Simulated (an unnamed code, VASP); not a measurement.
# NbP: VASP beside the unnamed code

```
Nb P
1.0
     3.73453    0.00000    0.00000
     0.00000    3.73453    0.00000
     0.00000    0.00000    4.71890
Nb P
2 2
Direct
  0.00000 0.50000 0.23510
  0.50000 0.00000 0.76490
  0.00000 0.00000 0.00000
  0.50000 0.50000 0.00000
```

Alike in both runs: task relaxation of cell and atoms; functional r2SCAN; k mesh 6 × 6 × 4; occupations gaussian, width 0.1 eV; no spin polarisation.

|  | VASP | unnamed code |
| --- | --- | --- |
| version | VASP 6.6.1 | unnamed code |
| potentials or method | VASP PAW PBE potentials, release 64 (Nb_sv, P) | scalar-relativistic, plane waves, PAW |
| plane-wave cutoff (eV) | 650 | 500 |
| valence electrons in the cell | 36 | 36 |

```csv
,VASP,unnamed code,unnamed code less VASP
"gap on the k mesh at the Fermi level, each at its own relaxed structure (eV)",none,none,-
relaxed volume (Å³/atom),16.31,16.34,+0.030
relaxed length of the cell vector where the two differ most in proportion (Å),5.673,5.681,+0.0082
```

VASP's potentials were made for PBE, not for r2SCAN. A gap of «none» marks a metal or a gap that the smearing closes.

Cost of the runs:

- unnamed code: 99 s of wall time on 1 thread of an Arm Neoverse V2, started by `dft run input.yaml --threads 1 --pin off --max-ram 3072MiB --backend cpu --events-out ev --progress --plain --runs-dir out`.

Each run was timed once on a shared host, so it is rough. The unnamed code's time covers its whole relaxation, of 11 steps. The unnamed code was a development build. These times show the scale of the cost.
